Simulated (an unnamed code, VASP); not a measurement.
P: VASP beside the unnamed code

INCAR

```
SYSTEM = P
ALGO = Normal
EDIFF = 1E-6
ENCUT = 500
GGA = PE
GGA_COMPAT = .False.
ISIF = 2
ISMEAR = -1
LASPH = .True.
LCHARG = .False.
LREAL = .False.
LWAVE = .False.
NBANDS = 8
NELM = 120
PREC = Accurate
SIGMA = 0.08
```

File KPOINTS:

```
k-points
0
Gamma
  19 19 19
  0 0 0
```

Contents of POSCAR:

```
P
1.0
    0.0000000000      1.7086204760      1.7086204760
    1.7086204760      0.0000000000      1.7086204760
    1.7086204760      1.7086204760      0.0000000000
P
1
Direct
    0.0000000000      0.0000000000      0.0000000000
```

Input for the unnamed code:

```yaml
crystal:
  lattice:
    - [0.0, 1.708620476, 1.708620476]
    - [1.708620476, 0.0, 1.708620476]
    - [1.708620476, 1.708620476, 0.0]
  atoms:
    - { symbol: P, position: [0.0, 0.0, 0.0] }
kpoints:
  mp_grid: { grid: [19, 19, 19] }
scf:
  occupations: { method: fermi_dirac, width: 0.08 }
hamiltonian:
  xc: pbe
  pseudopotentials: { kind: paw }
output:
  forces: true
  stress: true
  eigenvalues: true
```

Change from the starting cell: volume scaled by 0.687, to set the pressure.

Alike in both runs: task single point; functional PBE; k mesh 19 × 19 × 19; occupations fermi-dirac, width 0.08 eV; no spin polarisation.

|  | VASP | unnamed code |
| --- | --- | --- |
| version | VASP 6.6.1 | unnamed code |
| potentials or method | VASP PAW PBE potentials, release 64 (P) | PAW with the unnamed code's default frozen-core files, scalar-relativistic |
| plane-wave cutoff (eV) | 500 | 420 |
| valence electrons in the cell | 5 | 5 |

```csv
,VASP,unnamed code,unnamed code less VASP
pressure (GPa),71.0,71.9,+0.95
```

Both programs put the cell under a high pressure, so it lies far from rest at this level.

Noted on VASP's run: the cell as given lies far from equilibrium.

Cost of the runs:

- unnamed code: 1.3 s of wall time on 1 thread of an Arm Neoverse V2, started by `dft run input.yaml --threads 1 --pin off --max-ram 3584MiB --backend cpu --events-out ev --progress --plain --runs-dir out`.

Each run was timed once on a shared host, so it is rough. A time includes anything else that the run computed. The unnamed code was a development build.
